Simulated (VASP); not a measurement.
**CuO: relaxation of the atoms with PBE**

CuO, a slab with vacuum:

```
CELL_PARAMETERS angstrom
2.94879 0.00000 0.00000
0.00760 2.94878 0.00000
0.00000 0.00000 29.16554
ATOMIC_POSITIONS crystal
O 0.50000 0.50017 0.25715
O 0.50035 0.50018 0.34546
O 0.50035 0.50052 0.43377
O 0.50069 0.50053 0.52208
O 0.50070 0.50087 0.61039
O 0.50104 0.50088 0.69869
Cu 0.50017 0.00017 0.30131
Cu 0.00035 0.50035 0.38961
Cu 0.50052 0.00052 0.47792
Cu 0.00070 0.50070 0.56623
Cu 0.50087 0.00087 0.65454
Cu 0.00105 0.50105 0.74285
```

```json
{
 "Program": "VASP 6.6.1",
 "Task": "relaxation of the atoms",
 "Functional": "PBE",
 "Potentials or basis": "VASP PAW PBE potentials, release 64 (O, Cu)",
 "Cutoff": "520 eV",
 "k mesh": "12 × 12 × 1",
 "Occupations": "gaussian, width 0.1 eV",
 "Spin": "no spin polarisation",
 "Dipole correction": "yes",
 "Further INCAR settings": "ALGO = Normal; EDIFF = 1e-07; IBRION = 2; EDIFFG = -0.02; NSW = 80"
}
```

The energy gained by relaxing is 19.0 meV/atom and the ionic steps are 18. The largest force after relaxing is 0.015 eV/Å and the band gap on the k mesh is zero (bands 51 and 52 overlap by 0.56 eV).

Forces in eV/Å, atoms in the order of the input:
```
O    0.000  0.000 -0.005
O    0.000  0.000 -0.002
O    0.000  0.000  0.012
O    0.000  0.000  0.006
O    0.000  0.000  0.004
O    0.000  0.000 -0.013
Cu   0.000  0.000  0.004
Cu   0.000  0.000  0.001
Cu   0.000  0.000  0.010
Cu   0.000  0.000  0.006
Cu   0.000  0.000 -0.007
Cu   0.000  0.000 -0.015
```

The path:
| step | energy change (eV) | largest force (eV/Å) | pressure (GPa) |
| --- | --- | --- | --- |
| 1 | 0.0000 | 2.1018 | -1.80 |
| 2 | -0.1911 | 0.7338 | -0.98 |
| 3 | -0.1948 | 0.4140 | -1.11 |
| 4 | -0.2150 | 0.2853 | -0.92 |
| 5 | -0.2224 | 0.1282 | -0.68 |
| 6 | -0.2250 | 0.0939 | -0.67 |
| 7 | -0.2253 | 0.1408 | -0.67 |
| 8 | -0.2262 | 0.0735 | -0.59 |
| 9 | -0.2262 | 0.0437 | -0.60 |
| 10 | -0.2265 | 0.0309 | -0.58 |
| 11 | -0.2266 | 0.0408 | -0.55 |
| 12 | -0.2268 | 0.0361 | -0.53 |
| 13 | -0.2271 | 0.0251 | -0.49 |
| 14 | -0.2268 | 0.0740 | -0.41 |
| 15 | -0.2271 | 0.0352 | -0.48 |
| 16 | -0.2273 | 0.0280 | -0.43 |
| 17 | -0.2273 | 0.0268 | -0.42 |
| 18 | -0.2274 | 0.0153 | -0.43 |

Final structure:
```cif
data_structure
_symmetry_space_group_name_H-M 'P 1'
_symmetry_Int_Tables_number 1
_cell_length_a 2.9488
_cell_length_b 2.9488
_cell_length_c 29.1655
_cell_angle_alpha 90.000
_cell_angle_beta 90.000
_cell_angle_gamma 89.852
_cell_volume 253.60
loop_
_atom_site_label
_atom_site_type_symbol
_atom_site_fract_x
_atom_site_fract_y
_atom_site_fract_z
_atom_site_occupancy
O1 O 0.50003 0.50022 0.26226 1
O2 O 0.50036 0.50022 0.34473 1
O3 O 0.50037 0.50050 0.43311 1
O4 O 0.50068 0.50054 0.52190 1
O5 O 0.50072 0.50087 0.61039 1
O6 O 0.50100 0.50090 0.69941 1
Cu1 Cu 0.50022 0.00022 0.30050 1
Cu2 Cu 0.00036 0.50034 0.38895 1
Cu3 Cu 0.50052 0.00052 0.47732 1
Cu4 Cu 0.00070 0.50069 0.56620 1
Cu5 Cu 0.50086 0.00088 0.65501 1
Cu6 Cu 0.00100 0.50092 0.74021 1
```

Levels at points of the mesh, in eV from the Fermi level:
```csv
k point,band 48,band 49,band 50,band 51,band 52,band 53,band 54,band 55
"(0.00, 0.00, 0.00)",-0.32,-0.29,-0.06,0.27,0.39,0.54,0.62,1.13
"(0.50, 0.00, 0.00)",-1.38,-0.47,-0.07,0.14,0.55,0.65,1.23,2.29
"(0.00, 0.50, 0.00)",-0.07,0.11,0.15,0.24,0.40,0.54,0.64,2.67
"(0.50, 0.50, 0.00)",-1.16,-1.08,-0.96,-0.68,-0.25,0.50,1.04,2.40
```

Run time: 74 min on 4 MPI ranks on Intel(R) Xeon(R) 6975P-C (Granite Rapids), with other jobs on the host, peak memory 0.95 GiB a rank.

Caveat: semilocal functionals often make such compounds metallic where correlation or magnetic order opens a gap, which also shifts bond lengths. With open d or f shells a metallic result of PBE can be an artefact of self-interaction; +U or a hybrid may open a gap.
